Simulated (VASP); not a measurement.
# Bi (Im-3m) in VASP: notebook, part 2 of 2

VASP 6.6.1. The steps go on from the part before.

### Step 4. Single point, PBE (31.03 Å³/atom)

This run uses another cell than the first one, of 31.03 Å³/atom.

INCAR reads:

```
PREC = Accurate ; ENCUT = 520
EDIFF = 1E-6 ; ISMEAR = -1
SIGMA = 0.08 ; LREAL = False
LASPH = True ; NELM = 100
ALGO = Normal ; ISIF = 2
LWAVE = False ; LCHARG = False
GGA = PE ; NBANDS = 14
```

KPOINTS reads:

```
Automatic mesh
0
Gamma
  13 13 13
```

POSCAR reads:

```
Bi
1.0
   -1.9795756973      1.9795756973      1.9795756973
    1.9795756973     -1.9795756973      1.9795756973
    1.9795756973      1.9795756973     -1.9795756973
Bi
1
Direct
    0.0000000000      0.0000000000      0.0000000000
```

Potentials or basis: VASP PAW PBE potentials, release 64 (Bi_d).

Launch:

```sh
cat potpaw_PBE.64/Bi_d/POTCAR > POTCAR
mpirun -np 1 vasp_std > vasp.out
```

OUTCAR:

```text
PREC = Accurate
   ENCUT = 520
   EDIFF = 1E-6
   ISMEAR = -1
   LREAL = False
   LASPH = True
   NELM = 100
   ISIF = 2
   GGA = PE

 ion  position               nearest neighbor table
   1  0.000  0.000  0.000-

  LATTYP: Found a body centered cubic cell.
 ALAT       =     3.9591513946

  Lattice vectors:

 A1 = (  -1.9795756973,   1.9795756973,   1.9795756973)
 A2 = (   1.9795756973,  -1.9795756973,   1.9795756973)
 A3 = (   1.9795756973,   1.9795756973,  -1.9795756973)

Analysis of symmetry for initial positions (statically):
=====================================================================
 Subroutine PRICEL returns:
 Original cell was already a primitive cell.

 Routine SETGRP: Setting up the symmetry group for a
 body centered cubic supercell.

 Subroutine GETGRP returns: Found 48 space group operations
 (whereof 48 operations were pure point group operations)
 out of a pool of 48 trial point group operations.

The static configuration has the point symmetry O_h .

Analysis of symmetry for dynamics (positions and initial velocities):
=====================================================================
 Subroutine PRICEL returns:
 Original cell was already a primitive cell.

 Routine SETGRP: Setting up the symmetry group for a
 body centered cubic supercell.

 Subroutine GETGRP returns: Found 48 space group operations
 (whereof 48 operations were pure point group operations)
 out of a pool of 48 trial point group operations.

The dynamic configuration has the point symmetry O_h .

 Subroutine INISYM returns: Found 48 space group operations
 (whereof 48 operations are pure point group operations),
 and found     1 'primitive' translations

----------------------------------------------------------------------------------------

                                     Primitive cell

  volume of cell :      31.0296

  direct lattice vectors                    reciprocal lattice vectors
    -1.979575697  1.979575697  1.979575697     0.000000000  0.252579379  0.252579379
     1.979575697 -1.979575697  1.979575697     0.252579379  0.000000000  0.252579379
     1.979575697  1.979575697 -1.979575697     0.252579379  0.252579379  0.000000000

  length of vectors
     3.428725685  3.428725685  3.428725685     0.357201183  0.357201183  0.357201183

  position of ions in fractional coordinates (direct lattice)
     0.000000000  0.000000000  0.000000000

  ion indices of the primitive-cell ions
   primitive index   ion index
                 1           1

----------------------------------------------------------------------------------------

 KPOINTS: Automatic mesh

Automatic generation of k-mesh.
 Grid dimensions read from file:
 generate k-points for:   13   13   13

 Generating k-lattice:

  Cartesian coordinates                     Fractional coordinates (reciprocal lattice)
     0.000000000  0.019429183  0.019429183     0.076923077  0.000000000  0.000000000
     0.019429183  0.000000000  0.019429183     0.000000000  0.076923077  0.000000000
     0.019429183  0.019429183  0.000000000     0.000000000  0.000000000  0.076923077

  Length of vectors
     0.027477014  0.027477014  0.027477014

  Shift w.r.t. Gamma in fractional coordinates (k-lattice)
     0.000000000  0.000000000  0.000000000

 Subroutine IBZKPT returns following result:
 ===========================================

 Found     84 irreducible k-points:

 Following reciprocal coordinates:
            Coordinates               Weight
  0.000000  0.000000  0.000000      1.000000
  0.076923  0.000000  0.000000     12.000000
  0.153846  0.000000  0.000000     12.000000
  0.230769  0.000000  0.000000     12.000000
  0.307692  0.000000  0.000000     12.000000
  0.384615  0.000000  0.000000     12.000000
[... 16 lines left out ...]
  0.153846  0.076923  0.076923     24.000000
  0.230769  0.076923  0.076923     24.000000
 [... further k-points ...]
   k-points           NKPTS =     84   k-points in BZ     NKDIM =     84   number of bands    NBANDS=     14
   number of dos      NEDOS =    301   number of ions     NIONS =      1
   total plane-waves  NPLWV =  21952
   dimension x,y,z NGX =    28 NGY =   28 NGZ =   28
   dimension x,y,z NGXF=    56 NGYF=   56 NGZF=   56
   ions per type =               1
   NGX,Y,Z   is equivalent  to a cutoff of  13.58, 13.58, 13.58 a.u.
   NGXF,Y,Z  is equivalent  to a cutoff of  27.15, 27.15, 27.15 a.u.
 SYSTEM =  unknown system
   PREC   = accura    normal or accurate (medium, high low for compatibility)
   ISTART =      0    job   : 0-new  1-cont  2-samecut
   ICHARG =      2    charge: 1-file 2-atom 10-const
   ISPIN  =      1    spin polarized calculation?
   LNONCOLLINEAR =      F non collinear calculations
   LSORBIT =      F    spin-orbit coupling
   LASPH  =      T    aspherical Exc in radial PAW
   ENCUT  =  520.0 eV  38.22 Ry    6.18 a.u.   6.38  6.38  6.38*2*pi/ulx,y,z
   NELM   =    100;   NELMIN=  2; NELMDL= -5     # of ELM steps
   EDIFF  = 0.1E-05   stopping-criterion for ELM
   LREAL  =      F    real-space projection
   EDIFFG = 0.1E-04   stopping-criterion for IOM
   NSW    =      0    number of steps for IOM
   IBRION =     -1    ionic relax: 0-MD 1-quasi-New 2-CG
   NFREE  =      0    steps in history (QN), initial steepest desc. (CG)
   ISIF   =      2    stress and relaxation
   ISYM   =      2    0-nonsym 1-usesym 2-fastsym
   POTIM  = 0.5000    time-step for ionic-motion
   TEBEG  =    0.0;   TEEND  =   0.0 temperature during run
   PSTRESS=    0.0 pullay stress
   NELECT =      15.0000    total number of electrons
   NUPDOWN=      -1.0000    fix difference up-down
   EMIN   =  10.00;   EMAX   =-10.00  energy-range for DOS
   EFERMI =   0.00;   METHOD = LEGACY
   ISMEAR =    -1;   SIGMA  =   0.08  broadening in eV -4-tet -1-fermi 0-gaus
   EFERMI_NEDOS =   21; number of points for ismear=-14 and -15
   IALGO  =     38    algorithm
   IMIX   =      4    mixing-type and parameters
     AMIX     =   0.40;   BMIX     =  1.00
     AMIX_MAG =   1.60;   BMIX_MAG =  1.00
  volume/ion in A,a.u.               =      31.03       209.40
  Fermi-wavevector in a.u.,A,eV,Ry     =   1.284832  2.427981 22.460419  1.650794
  Thomas-Fermi vector in A             =   2.417003
   LORBIT       =      0    0 simple, 1 ext, 2 COOP (PROOUT), +10 PAW based schemes
   GGA     = PE    functional components
   LHFCALC =     F    Hartree Fock is set to
   AEXX    =    0.0000 exact exchange contribution
   IVDW    =     0    specifies the selected vdW correction
   LEPSILON=     F    determine dielectric tensor
   LRPA    =     F    only Hartree local field effects (RPA)
 non-spin polarized calculation
  energy-cutoff  :      520.00
  volume of cell :       31.03
 maximum number of plane-waves:       887
 NGX is ok and might be reduce to    28
   NGX = 13   NGY = 13   NGZ = 13

 number of electron      14.9999994 magnetization

 Free energy of the ion-electron system (eV)
  ---------------------------------------------------
  ext. energy  EPLUGINS =         0.00000000
  ---------------------------------------------------
  free energy    TOTEN  =        -3.76360194 eV

  energy without entropy =       -3.74949765  energy(sigma->0) =       -3.75654979

 E-fermi :   7.9196     XC(G=0): -10.3057

 val. band max:        7.7757636260   @ k =  -0.4615  -0.4615   0.3077
 cond. band min:       7.9389383857   @ k =  -0.3077   0.3846   0.1538
 fundamental gap:      0.1631747597
 Fermi energy:         7.9196379062

 k-point     1 :       0.0000    0.0000    0.0000
  band No.  band energies     occupation
      1     -15.0831      2.00000
      2     -15.0831      2.00000
      3     -15.0831      2.00000
      4     -14.9533      2.00000
      5     -14.9533      2.00000
      6      -5.5848      2.00000
      7      13.0958      0.00000
      8      13.0958      0.00000
      9      13.0958      0.00000
     10      17.1214      0.00000
     11      18.4314      0.00000
     12      18.4314      0.00000
     13      18.4314      0.00000
     14      19.6533      0.00000
[... 375 lines left out ...]
 k-point    24 :       0.2308    0.0769    0.0769
  band No.  band energies     occupation
      1     -15.1011      2.00000
      2     -15.0589      2.00000
      3     -14.9692      2.00000
      4     -14.9597      2.00000
      5     -14.9342      2.00000
      6      -3.7639      2.00000
      7       5.6680      2.00000
      8       9.3255      0.00000
      9      10.6251      0.00000
     10      16.3722      0.00000
     11      17.4437      0.00000
     12      19.3933      0.00000
     13      20.5320      0.00000
     14      22.5548      0.00000

 [... further k-points ...]

------------------------ aborting loop because EDIFF is reached ----------------------------------------

  FORCE on cell =-STRESS in cart. coord.  units (eV):
  Direction    XX          YY          ZZ          XY          YZ          ZX
  --------------------------------------------------------------------------------------
  -------------------------------------------------------------------------------------
  Total        0.2146997      0.2146997      0.2146997     -0.0000000     -0.0000000     -0.0000000
  in kB       11.0857642     11.0857642     11.0857642     -0.0000000     -0.0000000     -0.0000000
  external PRESSURE =      11.0857642 kB  Pullay stress =       0.0000000 kB

 VOLUME and BASIS-vectors are now :
 -----------------------------------------------------------------------------
  energy-cutoff  :      520.00
  volume of cell :       31.03
      direct lattice vectors                 reciprocal lattice vectors
    -1.979575697  1.979575697  1.979575697     0.000000000  0.252579379  0.252579379
     1.979575697 -1.979575697  1.979575697     0.252579379  0.000000000  0.252579379
     1.979575697  1.979575697 -1.979575697     0.252579379  0.252579379  0.000000000

 POSITION                                       TOTAL-FORCE (eV/Angst)
 -----------------------------------------------------------------------------------
      0.00000      0.00000      0.00000        -0.000000      0.000000     -0.000000
 -----------------------------------------------------------------------------------
    total drift:                               -0.000000     -0.000000     -0.000000

  FREE ENERGIE OF THE ION-ELECTRON SYSTEM (eV)
  ---------------------------------------------------
  free  energy   TOTEN  =        -3.7636019390 eV

  energy  without entropy=       -3.7494976489  energy(sigma->0) =       -3.75654979
```

stdout:

```text
POSCAR found type information on POSCAR Bi
 POSCAR found :  1 types and       1 ions
 scaLAPACK will be used
 LDA part: xc-table for (Slater+PW92), standard interpolation
 POSCAR, INCAR and KPOINTS ok, starting setup
 FFT: planning ... GRIDC
 FFT: planning ... GRID_SOFT
 FFT: planning ... GRID
 WAVECAR not read
 entering main loop
```

Wall time 12 s (1 thread of Intel Xeon 6975P-C (Granite Rapids), shared host); peak memory 0.17 GiB.

Results:

* Free energy: -3.7636 eV
* Pressure: 1.1 GPa
* Band gap on the k mesh: zero (an odd number of electrons rules out a gap without spin polarisation)

Caveat: spin-orbit coupling is left out, which moves the levels of the heavy elements.

### Step 5. Single point, PBE (32.30 Å³/atom)

This run uses another cell than the first one, of 32.30 Å³/atom.

INCAR reads:

```
  PREC = Accurate
  ENCUT = 520
  EDIFF = 1E-6
  ISMEAR = -1
  SIGMA = 0.08
  LREAL = F
  LASPH = T
  NELM = 80
  ALGO = Normal
  ISIF = 2
  LWAVE = F
  LCHARG = T
  GGA = PE
  LELF = T
  LVHAR = T
  NBANDS = 14
```

KPOINTS reads:

```
regular mesh
0
Gamma
  13 13 13
```

POSCAR reads:

```
Bi
1.0
   -2.0061503543      2.0061503543      2.0061503543
    2.0061503543     -2.0061503543      2.0061503543
    2.0061503543      2.0061503543     -2.0061503543
Bi
1
Direct
    0.0000000000      0.0000000000      0.0000000000
```

Launch:

```sh
cat potpaw_PBE.64/Bi_d/POTCAR > POTCAR
mpirun -np 1 vasp_std > vasp.out
```

Wall time 14 s (1 thread of Intel Xeon 6975P-C (Granite Rapids), shared host); peak memory 0.17 GiB.

The run converged. Its results:

- Free energy: -3.7641 eV
- Pressure: -1.0 GPa
- Band gap on the k mesh: zero (an odd number of electrons rules out a gap without spin polarisation)

Levels at points of the mesh, in eV from the Fermi level:
| k point | band 3 | band 4 | band 5 | band 6 | band 7 | band 8 | band 9 | band 10 | band 11 | band 12 |
| --- | --- | --- | --- | --- | --- | --- | --- | --- | --- | --- |
| (0.00, 0.00, 0.00) | -22.98 | -22.87 | -22.87 | -13.24 | 4.88 | 4.88 | 4.88 | 8.69 | 10.49 | 10.49 |

Caveat: spin-orbit coupling is left out, which moves the levels of the heavy elements.

### Step 6. Summary

```csv
level,cell,gap on the mesh (eV),pressure (GPa)
PBE,"a = 3.405 Å, angles 109.5°, 1 atom",none,2.3
PBE+D3(BJ),"a = 3.399 Å, angles 109.5°, 1 atom",none,-0.1
PBE,"a = 3.429 Å, angles 109.5°, 1 atom",none,1.1
PBE,"a = 3.475 Å, angles 109.5°, 1 atom",none,-1.0
```

Alike in all rows: task single point; potentials or basis VASP PAW PBE potentials, release 64 (Bi_d); no spin polarisation; k mesh 13 × 13 × 13; cutoff (eV) 520; smearing fermi-dirac 0.08 eV.

Caveats: spin-orbit coupling is left out, which moves the levels of the heavy elements.

Absolute energies hang on the potentials; compare differences alone.
